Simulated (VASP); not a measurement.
# CoO (Fm-3m) in VASP: a series of runs

Runs on CoO. Level: PBEsol. Tasks: single point.

Program: VASP 6.6.1. These are calculated values, not measurements. Logs are shortened: lines on timing, memory, paths and dates and some standing lists are left out, and cuts for length are marked.

## Step 1: The cell of the first run

Symmetry: Fm-3m, No. 225, cubic system. The conventional cell has a = 4.263 Å, b = 4.263 Å, c = 4.263 Å, α = 90.00°, β = 90.00°, γ = 90.00°. Within 2.8 Å of Co (site symmetry m-3m) lie 6 O at 2.13 Å. Within 2.8 Å of O (site symmetry m-3m) lie 6 Co at 2.13 Å.

## Step 2: Single point, PBEsol, collinear spin, ferromagnetic start

Contents of INCAR:

```
  PREC = Accurate
  ENCUT = 600
  EDIFF = 1E-6
  ISMEAR = -1
  SIGMA = 0.1
  LREAL = F
  LASPH = T
  NELM = 200
  ALGO = Normal
  ISIF = 2
  LWAVE = F
  LCHARG = F
  ISPIN = 2
  MAGMOM = 1.98 0.11
  LORBIT = 11
  NUPDOWN = 2.0
  LMAXMIX = 4
  GGA = PS
  NBANDS = 18
  GGA_COMPAT = F
```

Contents of KPOINTS:

```
Automatic mesh
0
Gamma
  9 9 9
```

Contents of POSCAR:

```
CoO
1.0
    3.0143960000      0.0000000000      0.0000000000
    1.5071980000      2.6105435131      0.0000000000
    1.5071980000      0.8701811710      2.4612440276
Co O
1 1
Direct
    0.0000000000      0.0000000000      0.0000000000
    0.5000000000      0.5000000000      0.5000000000
```

Potentials or basis: VASP PAW PBE potentials, release 64 (Co, O).

Run with:

```bash
$ cat potpaw_PBE.64/Co/POTCAR potpaw_PBE.64/O/POTCAR > POTCAR
$ mpirun -np 1 vasp_std > vasp.out
```

OUTCAR:

```text
PREC = Accurate
   ENCUT = 600
   EDIFF = 1E-6
   ISMEAR = -1
   LREAL = F
   LASPH = T
   NELM = 200
   ISIF = 2
   ISPIN = 2
   LORBIT = 11
   NUPDOWN = 2.0
   GGA = PS

 ion  position               nearest neighbor table
   1  0.000  0.000  0.000-   2 2.13   2 2.13   2 2.13   2 2.13   2 2.13   2 2.13
   2  0.500  0.500  0.500-   1 2.13   1 2.13   1 2.13   1 2.13   1 2.13   1 2.13

  LATTYP: Found a face centered cubic cell.
 ALAT       =     4.2629997056

  Lattice vectors:

 A1 = (   3.0143960000,   0.0000000000,   0.0000000000)
 A2 = (   1.5071980000,   2.6105435131,   0.0000000000)
 A3 = (   1.5071980000,   0.8701811710,   2.4612440276)

Analysis of symmetry for initial positions (statically):
=====================================================================
 Subroutine PRICEL returns:
 Original cell was already a primitive cell.

 Routine SETGRP: Setting up the symmetry group for a
 face centered cubic supercell.

 Subroutine GETGRP returns: Found 48 space group operations
 (whereof 48 operations were pure point group operations)
 out of a pool of 48 trial point group operations.

The static configuration has the point symmetry O_h .

Analysis of symmetry for dynamics (positions and initial velocities):
=====================================================================
 Subroutine PRICEL returns:
 Original cell was already a primitive cell.

 Routine SETGRP: Setting up the symmetry group for a
 face centered cubic supercell.

 Subroutine GETGRP returns: Found 48 space group operations
 (whereof 48 operations were pure point group operations)
 out of a pool of 48 trial point group operations.

The dynamic configuration has the point symmetry O_h .

Analysis of structural, dynamic, and magnetic symmetry:
=====================================================================
 Subroutine PRICEL returns:
 Original cell was already a primitive cell.

 Routine SETGRP: Setting up the symmetry group for a
 face centered cubic supercell.

 Subroutine GETGRP returns: Found 48 space group operations
 (whereof 48 operations were pure point group operations)
 out of a pool of 48 trial point group operations.

The overall configuration has the point symmetry O_h .

 Subroutine INISYM returns: Found 48 space group operations
 (whereof 48 operations are pure point group operations),
 and found     1 'primitive' translations

----------------------------------------------------------------------------------------

                                     Primitive cell

  volume of cell :      19.3681

  direct lattice vectors                    reciprocal lattice vectors
     3.014396000  0.000000000  0.000000000     0.331741417 -0.191530996 -0.135432866
     1.507198000  2.610543513  0.000000000     0.000000000  0.383061993 -0.135432866
     1.507198000  0.870181171  2.461244028     0.000000000  0.000000000  0.406298599

  length of vectors
     3.014396000  3.014396000  3.014396000     0.406298599  0.406298599  0.406298599

  position of ions in fractional coordinates (direct lattice)
     0.000000000  0.000000000  0.000000000
     0.500000000  0.500000000  0.500000000

  ion indices of the primitive-cell ions
   primitive index   ion index
                 1           1
                 2           2

----------------------------------------------------------------------------------------

 KPOINTS: Automatic mesh

Automatic generation of k-mesh.
 Grid dimensions read from file:
 generate k-points for:    9    9    9

 Generating k-lattice:

  Cartesian coordinates                     Fractional coordinates (reciprocal lattice)
     0.036860157 -0.021281222 -0.015048096     0.111111111 -0.000000000 -0.000000000
     0.000000000  0.042562444 -0.015048096     0.000000000  0.111111111  0.000000000
     0.000000000  0.000000000  0.045144289     0.000000000  0.000000000  0.111111111

  Length of vectors
     0.045144289  0.045144289  0.045144289

  Shift w.r.t. Gamma in fractional coordinates (k-lattice)
     0.000000000  0.000000000  0.000000000

 Subroutine IBZKPT returns following result:
 ===========================================

 Found     35 irreducible k-points:

 Following reciprocal coordinates:
            Coordinates               Weight
  0.000000  0.000000  0.000000      1.000000
  0.111111  0.000000  0.000000      8.000000
  0.222222  0.000000  0.000000      8.000000
  0.333333  0.000000  0.000000      8.000000
  0.444444  0.000000  0.000000      8.000000
  0.111111  0.111111  0.000000      6.000000
[... 16 lines left out ...]
 -0.333333  0.333333 -0.000000     12.000000
  0.444444  0.444444  0.000000      6.000000
 [... further k-points ...]
   k-points           NKPTS =     35   k-points in BZ     NKDIM =     35   number of bands    NBANDS=     18
   number of dos      NEDOS =    301   number of ions     NIONS =      2
   total plane-waves  NPLWV =  13824
   dimension x,y,z NGX =    24 NGY =   24 NGZ =   24
   dimension x,y,z NGXF=    48 NGYF=   48 NGZF=   48
   ions per type =               1   1
   NGX,Y,Z   is equivalent  to a cutoff of  13.24, 13.24, 13.24 a.u.
   NGXF,Y,Z  is equivalent  to a cutoff of  26.47, 26.47, 26.47 a.u.
 SYSTEM =  unknown system
   PREC   = accura    normal or accurate (medium, high low for compatibility)
   ISTART =      0    job   : 0-new  1-cont  2-samecut
   ICHARG =      2    charge: 1-file 2-atom 10-const
   ISPIN  =      2    spin polarized calculation?
   LNONCOLLINEAR =      F non collinear calculations
   LSORBIT =      F    spin-orbit coupling
   LASPH  =      T    aspherical Exc in radial PAW
   ENCUT  =  600.0 eV  44.10 Ry    6.64 a.u.   6.02  6.02  6.02*2*pi/ulx,y,z
   NELM   =    200;   NELMIN=  2; NELMDL= -5     # of ELM steps
   EDIFF  = 0.1E-05   stopping-criterion for ELM
   LREAL  =      F    real-space projection
   EDIFFG = 0.1E-04   stopping-criterion for IOM
   NSW    =      0    number of steps for IOM
   IBRION =     -1    ionic relax: 0-MD 1-quasi-New 2-CG
   NFREE  =      0    steps in history (QN), initial steepest desc. (CG)
   ISIF   =      2    stress and relaxation
   ISYM   =      2    0-nonsym 1-usesym 2-fastsym
   POTIM  = 0.5000    time-step for ionic-motion
   TEBEG  =    0.0;   TEEND  =   0.0 temperature during run
   PSTRESS=    0.0 pullay stress
   NELECT =      15.0000    total number of electrons
   NUPDOWN=       2.0000    fix difference up-down
   EMIN   =  10.00;   EMAX   =-10.00  energy-range for DOS
   EFERMI =   0.00;   METHOD = LEGACY
   ISMEAR =    -1;   SIGMA  =   0.10  broadening in eV -4-tet -1-fermi 0-gaus
   EFERMI_NEDOS =   21; number of points for ismear=-14 and -15
   IALGO  =     38    algorithm
   IMIX   =      4    mixing-type and parameters
     AMIX     =   0.40;   BMIX     =  1.00
     AMIX_MAG =   1.60;   BMIX_MAG =  1.00
  volume/ion in A,a.u.               =       9.68        65.35
  Fermi-wavevector in a.u.,A,eV,Ry     =   1.503407  2.841028 30.752338  2.260233
  Thomas-Fermi vector in A             =   2.614521
   LORBIT       =     11    0 simple, 1 ext, 2 COOP (PROOUT), +10 PAW based schemes
   GGA     = PS    functional components
   LHFCALC =     F    Hartree Fock is set to
   AEXX    =    0.0000 exact exchange contribution
   IVDW    =     0    specifies the selected vdW correction
   LEPSILON=     F    determine dielectric tensor
   LRPA    =     F    only Hartree local field effects (RPA)
 spin polarized calculation
  energy-cutoff  :      600.00
  volume of cell :       19.37
 maximum number of plane-waves:       656
   NGX = 13   NGY = 13   NGZ = 13

 number of electron      15.0000008 magnetization       2.0000174

 Free energy of the ion-electron system (eV)
  ---------------------------------------------------
  ext. energy  EPLUGINS =         0.00000000
  ---------------------------------------------------
  free energy    TOTEN  =       -13.89699336 eV

  energy without entropy =      -13.77411538  energy(sigma->0) =      -13.83555437

 E-fermi :   7.8421     XC(G=0): -12.6546

 val. band max:        7.8409914510   @ k =  -0.3333   0.3333  -0.0000
 cond. band min:       7.5021597926   @ k =  -0.4444   0.2222  -0.0000
 fundamental gap:     -0.3388316584
 Fermi energy:         7.4366238040

 spin component 1

 k-point     1 :       0.0000    0.0000    0.0000
  band No.  band energies     occupation
      1     -12.5424      1.00000
      2       4.4263      1.00000
      3       4.4263      1.00000
      4       4.4263      1.00000
      5       5.0824      1.00000
      6       5.0824      1.00000
[... 10 lines left out ...]
     17      29.1965      0.00000
     18      32.5631      0.00000

 k-point     2 :       0.1111    0.0000    0.0000
  band No.  band energies     occupation
      1     -12.4163      1.00000
      2       3.4310      1.00000
      3       3.6891      1.00000
      4       3.6891      1.00000
      5       5.3328      1.00000
      6       5.3328      1.00000
[... 10 lines left out ...]
     17      30.7865      0.00000
     18      34.3547      0.00000

 k-point     3 :       0.2222    0.0000    0.0000
  band No.  band energies     occupation
      1     -12.0786      1.00000
      2       1.8443      1.00000
      3       2.8519      1.00000
      4       2.8519      1.00000
      5       5.5637      1.00000
      6       5.5637      1.00000
[... 412 lines left out ...]
 k-point    23 :      -0.3333    0.3333   -0.0000
  band No.  band energies     occupation
      1     -11.2141      1.00000
      2       0.8131      1.00000
      3       1.3875      1.00000
      4       2.1371      1.00000
      5       5.6280      1.00000
      6       6.1176      1.00000
[... 10 lines left out ...]
     17      36.4149      0.00000
     18      38.1331      0.00000

 k-point    24 :       0.4444    0.4444    0.0000
  band No.  band energies     occupation
      1     -11.3165      1.00000
      2       0.7443      1.00000
      3       3.2312      1.00000
      4       3.2312      1.00000
      5       4.3526      1.00000
      6       5.4436      1.00000
[... 10 lines left out ...]
     17      38.9368      0.00000
     18      38.9368      0.00000

 [... further k-points ...]

 spin component 2

 k-point     1 :       0.0000    0.0000    0.0000
  band No.  band energies     occupation
      1     -12.3425      1.00000
      2       4.6369      1.00000
      3       4.6369      1.00000
      4       4.6369      1.00000
      5       6.6535      0.99999
      6       6.6536      0.99999
[... 10 lines left out ...]
     17      29.8968      0.00000
     18      33.2085      0.00000

 k-point     2 :       0.1111    0.0000    0.0000
  band No.  band energies     occupation
      1     -12.2166      1.00000
      2       3.7358      1.00000
      3       4.2705      1.00000
      4       4.2705      1.00000
      5       6.7872      0.99997
      6       6.7872      0.99997
[... 10 lines left out ...]
     17      31.3403      0.00000
     18      35.0187      0.00000

 k-point     3 :       0.2222    0.0000    0.0000
  band No.  band energies     occupation
      1     -11.8794      1.00000
      2       2.1625      1.00000
      3       3.6046      1.00000
      4       3.6046      1.00000
      5       7.0670      0.99957
      6       7.0671      0.99957
[... 412 lines left out ...]
 k-point    23 :      -0.3333    0.3333   -0.0000
  band No.  band energies     occupation
      1     -11.0002      1.00000
      2       1.1868      1.00000
      3       1.6584      1.00000
      4       2.8567      1.00000
      5       7.1351      0.99915
      6       7.6296      0.89331
[... 10 lines left out ...]
     17      36.8569      0.00000
     18      38.6717      0.00000

 k-point    24 :       0.4444    0.4444    0.0000
  band No.  band energies     occupation
      1     -11.0917      1.00000
      2       0.9716      1.00000
      3       3.4534      1.00000
      4       3.4534      1.00000
      5       5.5437      1.00000
      6       7.9009      0.35719
[... 10 lines left out ...]
     17      39.0173      0.00000
     18      39.0173      0.00000

 [... further k-points ...]

------------------------ aborting loop because EDIFF is reached ----------------------------------------

  FORCE on cell =-STRESS in cart. coord.  units (eV):
  Direction    XX          YY          ZZ          XY          YZ          ZX
  --------------------------------------------------------------------------------------
  -------------------------------------------------------------------------------------
  Total       -2.3323394     -2.3323394     -2.3323394     -0.0000000      0.0000000     -0.0000000
  in kB     -192.9373958   -192.9373958   -192.9373958     -0.0000000      0.0000000     -0.0000000
  external PRESSURE =    -192.9373958 kB  Pullay stress =       0.0000000 kB

 VOLUME and BASIS-vectors are now :
 -----------------------------------------------------------------------------
  energy-cutoff  :      600.00
  volume of cell :       19.37
      direct lattice vectors                 reciprocal lattice vectors
     3.014396000  0.000000000  0.000000000     0.331741417 -0.191530996 -0.135432866
     1.507198000  2.610543513  0.000000000     0.000000000  0.383061993 -0.135432866
     1.507198000  0.870181171  2.461244028     0.000000000  0.000000000  0.406298599

 POSITION                                       TOTAL-FORCE (eV/Angst)
 -----------------------------------------------------------------------------------
      0.00000      0.00000      0.00000        -0.000000      0.000000      0.000000
      3.01440      1.74036      1.23062         0.000000     -0.000000      0.000000
 -----------------------------------------------------------------------------------
    total drift:                               -0.000000      0.000000     -0.000000

  FREE ENERGIE OF THE ION-ELECTRON SYSTEM (eV)
  ---------------------------------------------------
  free  energy   TOTEN  =       -13.8969933593 eV

  energy  without entropy=      -13.7741153759  energy(sigma->0) =      -13.83555437

 total charge

# of ion       s       p       d       tot
------------------------------------------
    1        0.288   0.344   7.224   7.856
    2        1.552   3.361   0.000   4.913
--------------------------------------------------
tot          1.840   3.706   7.224  12.769

 magnetization (x)

# of ion       s       p       d       tot
------------------------------------------
    1        0.019   0.015   1.840   1.874
    2        0.024   0.072   0.000   0.096
--------------------------------------------------
tot          0.043   0.087   1.840   1.969
```

Wall time 25 s (1 thread of Intel Xeon 8481C, shared host); peak memory 0.16 GiB.

What came out:

```yaml
Free_energy: -13.8970 eV
Pressure: -19.3 GPa
Net_moment: 2.00 μB per cell
Site_moments: Co +1.87; O +0.10 μB
Valence_electrons_inside_the_program's_atomic_spheres: Co 7.86; O 4.91
```

Caveat: the cell stands under tension; the PAW data sets were made with another functional, which shifts forces and pressure a little; the total moment is fixed, so each spin has its own Fermi level and the state may be an excited one; a cell with one magnetic atom can't hold antiferromagnetic order, which such compounds often take.

## Step 3: Single point, PBEsol, collinear spin, zero start

Contents of INCAR:

```
SYSTEM = CoO
PREC = Accurate
ENCUT = 600
EDIFF = 1E-6
ISMEAR = -1
SIGMA = 0.1
LREAL = .False.
LASPH = .True.
NELM = 200
ALGO = Normal
ISIF = 2
LWAVE = .False.
LCHARG = .False.
ISPIN = 2
MAGMOM = 0 0
LORBIT = 11
NUPDOWN = 0.0
LMAXMIX = 4
GGA = PS
NBANDS = 18
GGA_COMPAT = .False.
```

Contents of KPOINTS:

```
regular mesh
0
Gamma
  9 9 9
  0 0 0
```

POSCAR is that of step 2.

Potentials or basis: VASP PAW PBE potentials, release 64 (Co, O).

Run with:

```bash
$ cat potpaw_PBE.64/Co/POTCAR potpaw_PBE.64/O/POTCAR > POTCAR
$ mpirun -np 1 vasp_std > vasp.out
```

Run time: 27 s. Hardware: 1 thread of Intel Xeon 8481C, shared host; peak memory 0.16 GiB.

It converged, with:

| Item | Value |
| --- | --- |
| Free energy | -13.5360 eV |
| Pressure | -27.5 GPa |
| Net moment | 0.00 μB per cell |
| Valence electrons inside the program's atomic spheres | Co 7.91; O 4.88 |

Caveat: the cell stands under tension; the PAW data sets were made with another functional, which shifts forces and pressure a little; the total moment is fixed, so each spin has its own Fermi level.
